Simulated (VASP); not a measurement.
Here is a VASP 6.6.1 calculation.

File INCAR:

```
PREC = Accurate ; ENCUT = 520
EDIFF = 1E-6 ; ISMEAR = 0
SIGMA = 0.02 ; LREAL = F
LASPH = T ; NELM = 60
ALGO = Normal ; ISIF = 2
LWAVE = F ; LCHARG = F
LDIPOL = T ; IDIPOL = 3
DIPOL = 0.5 0.5 0.378 ; GGA = PE
NBANDS = 11
```

The input KPOINTS:

```
regular mesh
0
Gamma
  12 12 1
```

POSCAR

```
SiC
1.0
    3.0965990390     -0.0000002936      0.0000000000
   -1.5482992652      2.6817335799      0.0000000000
    0.0000000000      0.0000000000     23.8000000000
Si C
1 1
Direct
    0.3333333333      0.6666666667      0.3781512605
    0.6666666667      0.3333333333      0.3781512605
```

Potentials or basis: VASP PAW PBE potentials, release 64 (Si, C).

Launch:

```bash
$ cat potpaw_PBE.64/Si/POTCAR potpaw_PBE.64/C/POTCAR > POTCAR
$ mpirun -np 1 vasp_std > vasp.out
```

**Question.** Estimate the band gap on the k mesh.

**Answer.** 2.54 eV, indirect (least direct gap 2.55 eV).

The PBE single point behind this (2 atoms in its input) took 50 s on one MPI rank of Intel Xeon Platinum 8488C (Sapphire Rapids). The host was shared, so the time is rough.
